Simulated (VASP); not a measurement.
# SnO in VASP: single point with PBE+D3(BJ)

Aim: the single point of SnO with PBE+D3(BJ).

Everything below comes from runs of VASP 6.6.1. Logs are shortened: lines on timing, memory, paths and dates and some standing lists are left out, and cuts for length are marked.

## (1) The cell of the first run

The cell holds a slab with vacuum, 8 atoms: a = 3.820 Å, b = 3.820 Å, c = 22.226 Å, α = 90.00°, β = 90.00°, γ = 90.00°.

## (2) Single point, PBE+D3(BJ) (layers slid over each other, then relaxed in part)

File INCAR:

```
SYSTEM = SnO
ALGO = Normal ; DIPOL = 0.5 0.5 0.390
EDIFF = 1E-6 ; ENCUT = 520
GGA = PE ; GGA_COMPAT = .FALSE.
IDIPOL = 3 ; ISIF = 2
ISMEAR = 0 ; IVDW = 12
LASPH = .TRUE. ; LCHARG = .FALSE.
LDIPOL = .TRUE. ; LREAL = .FALSE.
LWAVE = .FALSE. ; NBANDS = 50
NELM = 120 ; NELMDL = -8
PREC = Accurate ; SIGMA = 0.05
```

File KPOINTS:

```
k-points
0
G
  7 7 1
  0 0 0
```

File POSCAR:

```
SnO
1.0
    3.8201713480      0.0000000000      0.0000000000
    0.0000000000      3.8201713480      0.0000000000
    0.0000000000      0.0000000000     22.2260704682
Sn O
4 4
Direct
    0.5000000000      0.0000000000      0.2024649389
    0.0000000000      0.5000000000      0.3085995928
    0.0000000000      1.0000000000      0.4715458098
    0.5000000000      0.5000000000      0.5776809511
    0.0000000000      0.0000000000      0.2555464064
    0.5000000000      0.5000000000      0.2555901494
    0.5000000000      1.0000000000      0.5245565049
    0.0000000000      0.5000000000      0.5246001156
```

Potentials or basis: VASP PAW PBE potentials, release 64 (Sn_d, O).

The run is started by

```bash
> cat potpaw_PBE.64/Sn_d/POTCAR potpaw_PBE.64/O/POTCAR > POTCAR
> mpirun -np 1 vasp_std > vasp.out
```

OUTCAR:

```text
SYSTEM = SnO
   EDIFF = 1E-6
   ENCUT = 520
   GGA = PE
   ISIF = 2
   ISMEAR = 0
   IVDW = 12
   LASPH = .TRUE.
   LREAL = .FALSE.
   NELM = 120
   NELMDL = -8
   PREC = Accurate
 IVDW          = 12

 ion  position               nearest neighbor table
   1  0.500  0.000  0.202-   5 2.25   5 2.25   6 2.25   6 2.25   2 3.59   2 3.59   2 3.59   2 3.59

   2  0.000  0.500  0.309-   6 2.24   6 2.24   5 2.24   5 2.24   1 3.59   1 3.59   1 3.59   1 3.59

   3  0.000  0.000  0.472-   7 2.24   7 2.24   8 2.24   8 2.24   4 3.59   4 3.59   4 3.59   4 3.59

   4  0.500  0.500  0.578-   8 2.25   8 2.25   7 2.25   7 2.25   3 3.59   3 3.59   3 3.59   3 3.59

   5  0.000  0.000  0.256-   2 2.24   2 2.24   1 2.25   1 2.25
   6  0.500  0.500  0.256-   2 2.24   2 2.24   1 2.25   1 2.25
   7  0.500  0.000  0.525-   3 2.24   3 2.24   4 2.25   4 2.25
   8  0.000  0.500  0.525-   3 2.24   3 2.24   4 2.25   4 2.25

  LATTYP: Found a simple tetragonal cell.
 ALAT       =     3.8201713480
 C/A-ratio  =     5.8180820815

  Lattice vectors:

 A1 = (   3.8201713480,   0.0000000000,   0.0000000000)
 A2 = (   0.0000000000,   3.8201713480,   0.0000000000)
 A3 = (   0.0000000000,   0.0000000000,  22.2260704682)

Analysis of symmetry for initial positions (statically):
=====================================================================
 Subroutine PRICEL returns:
 Original cell was already a primitive cell.

 Routine SETGRP: Setting up the symmetry group for a
 simple tetragonal supercell.

 Subroutine GETGRP returns: Found  8 space group operations
 (whereof  4 operations were pure point group operations)
 out of a pool of 16 trial point group operations.

The static configuration has the point symmetry C_2v.
 The point group associated with its full space group is D_2h.

Analysis of symmetry for dynamics (positions and initial velocities):
=====================================================================
 Subroutine PRICEL returns:
 Original cell was already a primitive cell.

 Routine SETGRP: Setting up the symmetry group for a
 simple tetragonal supercell.

 Subroutine GETGRP returns: Found  8 space group operations
 (whereof  4 operations were pure point group operations)
 out of a pool of 16 trial point group operations.

The dynamic configuration has the point symmetry C_2v.
 The point group associated with its full space group is D_2h.

 Subroutine INISYM returns: Found  8 space group operations
 (whereof  4 operations are pure point group operations),
 and found     1 'primitive' translations

----------------------------------------------------------------------------------------

                                     Primitive cell

  volume of cell :     324.3608

  direct lattice vectors                    reciprocal lattice vectors
     3.820171348  0.000000000  0.000000000     0.261768363  0.000000000  0.000000000
     0.000000000  3.820171348  0.000000000     0.000000000  0.261768363  0.000000000
     0.000000000  0.000000000 22.226070468     0.000000000  0.000000000  0.044992209

  length of vectors
     3.820171348  3.820171348 22.226070468     0.261768363  0.261768363  0.044992209

  position of ions in fractional coordinates (direct lattice)
     0.500000000  0.000000000  0.202464939
     0.000000000  0.500000000  0.308599593
     0.000000000  0.000000000  0.471545810
     0.500000000  0.500000000  0.577680951
     0.000000000  0.000000000  0.255546406
     0.500000000  0.500000000  0.255590149
     0.500000000  0.000000000  0.524556505
     0.000000000  0.500000000  0.524600116

  ion indices of the primitive-cell ions
   primitive index   ion index
                 1           1
                 2           2
                 3           3
                 4           4
                 5           5
                 6           6
                 7           7
                 8           8

----------------------------------------------------------------------------------------

 KPOINTS: k-points

Automatic generation of k-mesh.
 Grid dimensions read from file:
 generate k-points for:    7    7    1

 Generating k-lattice:

  Cartesian coordinates                     Fractional coordinates (reciprocal lattice)
     0.037395480  0.000000000  0.000000000     0.142857143  0.000000000  0.000000000
     0.000000000  0.037395480  0.000000000     0.000000000  0.142857143  0.000000000
     0.000000000  0.000000000  0.044992209     0.000000000  0.000000000  1.000000000

  Length of vectors
     0.037395480  0.037395480  0.044992209

  Shift w.r.t. Gamma in fractional coordinates (k-lattice)
     0.000000000  0.000000000  0.000000000

 Subroutine IBZKPT returns following result:
 ===========================================

 Found     16 irreducible k-points:

 Following reciprocal coordinates:
            Coordinates               Weight
  0.000000  0.000000  0.000000      1.000000
  0.142857  0.000000  0.000000      2.000000
  0.000000  0.142857  0.000000      2.000000
  0.285714  0.000000  0.000000      2.000000
  0.000000  0.285714  0.000000      2.000000
  0.428571  0.000000  0.000000      2.000000
[... 8 lines left out ...]
 -0.285714  0.428571  0.000000      4.000000
  0.428571  0.428571  0.000000      4.000000
   k-points           NKPTS =     16   k-points in BZ     NKDIM =     16   number of bands    NBANDS=     50
   number of dos      NEDOS =    301   number of ions     NIONS =      8
   total plane-waves  NPLWV = 131712
   dimension x,y,z NGX =    28 NGY =   28 NGZ =  168
   dimension x,y,z NGXF=    56 NGYF=   56 NGZF=  336
   ions per type =               4   4
   NGX,Y,Z   is equivalent  to a cutoff of  12.19, 12.19, 12.57 a.u.
   NGXF,Y,Z  is equivalent  to a cutoff of  24.37, 24.37, 25.13 a.u.
 SYSTEM =  SnO
   PREC   = accura    normal or accurate (medium, high low for compatibility)
   ISTART =      0    job   : 0-new  1-cont  2-samecut
   ICHARG =      2    charge: 1-file 2-atom 10-const
   ISPIN  =      1    spin polarized calculation?
   LNONCOLLINEAR =      F non collinear calculations
   LSORBIT =      F    spin-orbit coupling
   LASPH  =      T    aspherical Exc in radial PAW
   ENCUT  =  520.0 eV  38.22 Ry    6.18 a.u.   7.10  7.10 41.33*2*pi/ulx,y,z
   NELM   =    120;   NELMIN=  2; NELMDL= -8     # of ELM steps
   EDIFF  = 0.1E-05   stopping-criterion for ELM
   LREAL  =      F    real-space projection
   EDIFFG = 0.1E-04   stopping-criterion for IOM
   NSW    =      0    number of steps for IOM
   IBRION =     -1    ionic relax: 0-MD 1-quasi-New 2-CG
   NFREE  =      0    steps in history (QN), initial steepest desc. (CG)
   ISIF   =      2    stress and relaxation
   ISYM   =      2    0-nonsym 1-usesym 2-fastsym
   POTIM  = 0.5000    time-step for ionic-motion
   TEBEG  =    0.0;   TEEND  =   0.0 temperature during run
   PSTRESS=    0.0 pullay stress
   NELECT =      80.0000    total number of electrons
   NUPDOWN=      -1.0000    fix difference up-down
   EMIN   =  10.00;   EMAX   =-10.00  energy-range for DOS
   EFERMI =   0.00;   METHOD = LEGACY
   ISMEAR =     0;   SIGMA  =   0.05  broadening in eV -4-tet -1-fermi 0-gaus
   EFERMI_NEDOS =   21; number of points for ismear=-14 and -15
   IALGO  =     38    algorithm
   IMIX   =      4    mixing-type and parameters
     AMIX     =   0.40;   BMIX     =  1.00
     AMIX_MAG =   1.60;   BMIX_MAG =  1.00
  volume/ion in A,a.u.               =      40.55       273.61
  Fermi-wavevector in a.u.,A,eV,Ry     =   1.026665  1.940115 14.341095  1.054041
  Thomas-Fermi vector in A             =   2.160570
   LORBIT       =      0    0 simple, 1 ext, 2 COOP (PROOUT), +10 PAW based schemes
   GGA     = PE    functional components
   LHFCALC =     F    Hartree Fock is set to
   AEXX    =    0.0000 exact exchange contribution
   IVDW    =    12    specifies the selected vdW correction
   LEPSILON=     F    determine dielectric tensor
   LRPA    =     F    only Hartree local field effects (RPA)
 non-spin polarized calculation
 Gauss-broadening in eV      SIGMA  =   0.05
  energy-cutoff  :      520.00
  volume of cell :      324.36
 maximum number of plane-waves:      8769
   NGX = 15   NGY = 15   NGZ = 83

 dipolmoment           0.000000      0.000000      0.000027 electrons x Angstroem

 number of electron      79.9999970 magnetization

 dipolmoment           0.000000      0.000000     -0.000354 electrons x Angstroem

 Free energy of the ion-electron system (eV)
  ---------------------------------------------------
  ext. energy  EPLUGINS =         0.00000000
  ---------------------------------------------------
  free energy    TOTEN  =       -45.14476598 eV

  energy without entropy =      -45.14476598  energy(sigma->0) =      -45.14476598

 E-fermi :   0.2990     XC(G=0):  -5.2443

 val. band max:        0.0252269968   @ k =   0.2857   0.0000   0.0000
 cond. band min:       1.9724416495   @ k =   0.4286   0.0000   0.0000
 fundamental gap:      1.9472146527
 Fermi energy:         0.2990092533

 k-point     1 :       0.0000    0.0000    0.0000
  band No.  band energies     occupation
      1     -21.0574      2.00000
      2     -21.0554      2.00000
      3     -20.6931      2.00000
      4     -20.6912      2.00000
      5     -20.6576      2.00000
      6     -20.6572      2.00000
[... 42 lines left out ...]
     49       5.3089      0.00000
     50       5.3207      0.00000

 k-point     2 :       0.1429    0.0000    0.0000
  band No.  band energies     occupation
      1     -21.0484      2.00000
      2     -21.0464      2.00000
      3     -20.6940      2.00000
      4     -20.6920      2.00000
      5     -20.6588      2.00000
      6     -20.6565      2.00000
[... 734 lines left out ...]
 k-point    16 :       0.4286    0.4286    0.0000
  band No.  band energies     occupation
      1     -20.9981      2.00000
      2     -20.9961      2.00000
      3     -20.9839      2.00000
      4     -20.9819      2.00000
      5     -20.6648      2.00000
      6     -20.6612      2.00000
[... 42 lines left out ...]
     49       6.4395      0.00000
     50       6.4484      0.00000

------------------------ aborting loop because EDIFF is reached ----------------------------------------

 vacuum level on the upper side and lower side of the slab       (xc-potential included)        -0.124        -0.119

 Edisp (eV)   -1.29342

 E8    (eV) :    -0.5722

  FORCE on cell =-STRESS in cart. coord.  units (eV):
  Direction    XX          YY          ZZ          XY          YZ          ZX
  --------------------------------------------------------------------------------------
  -------------------------------------------------------------------------------------
  Total       0.38340     0.66251     0.28914     0.00000     0.00000     0.00000
  in kB       1.89381     3.27246     1.42820     0.00000     0.00000     0.00000
  external pressure =        2.20 kB  Pullay stress =        0.00 kB

 VOLUME and BASIS-vectors are now :
 -----------------------------------------------------------------------------
  energy-cutoff  :      520.00
  volume of cell :      324.36
      direct lattice vectors                 reciprocal lattice vectors
     3.820171348  0.000000000  0.000000000     0.261768363  0.000000000  0.000000000
     0.000000000  3.820171348  0.000000000     0.000000000  0.261768363  0.000000000
     0.000000000  0.000000000 22.226070468     0.000000000  0.000000000  0.044992209

 POSITION                                       TOTAL-FORCE (eV/Angst)
 -----------------------------------------------------------------------------------
      1.91009      0.00000      4.50000         0.000000      0.000000     -0.097335
      0.00000      1.91009      6.85896         0.000000      0.000000      0.096841
      0.00000      0.00000     10.48061         0.000000      0.000000     -0.096841
      1.91009      1.91009     12.83958         0.000000      0.000000      0.097335
      0.00000      0.00000      5.67979         0.000000      0.000000      0.000891
      1.91009      1.91009      5.68076         0.000000      0.000000      0.001900
      1.91009      0.00000     11.65883         0.000000      0.000000     -0.001900
      0.00000      1.91009     11.65980         0.000000      0.000000     -0.000891
 -----------------------------------------------------------------------------------
    total drift:                                0.000000     -0.000000     -0.111834

  FREE ENERGIE OF THE ION-ELECTRON SYSTEM (eV)
  ---------------------------------------------------
  free  energy   TOTEN  =       -46.4381824426 eV

  energy  without entropy=      -46.4381824426  energy(sigma->0) =      -46.43818244

 vacuum level on the upper side and lower side of the slab         4.826         4.831
```

Run time: 11 min. Hardware: 1 thread of AMD EPYC 9755, shared host; peak memory 0.41 GiB.

What came out:

| Quantity | Value |
| --- | --- |
| Free energy | -46.4382 eV |
| Largest force | 0.097 eV/Å |
| Band gap on the k mesh | 1.95 eV (least direct gap 2.13 eV) |
| Dispersion energy per atom | -0.162 eV |

Forces in eV/Å, atoms in the order of the input:
```
Sn   0.000  0.000 -0.097
Sn   0.000  0.000  0.097
Sn   0.000  0.000 -0.097
Sn   0.000  0.000  0.097
O    0.000  0.000  0.001
O    0.000  0.000  0.002
O    0.000  0.000 -0.002
O    0.000  0.000 -0.001
```

Caveat: the cell differs from its parent crystal (layers slid over each other, then relaxed in part); spin-orbit coupling is left out, which moves the levels of the heavy elements.
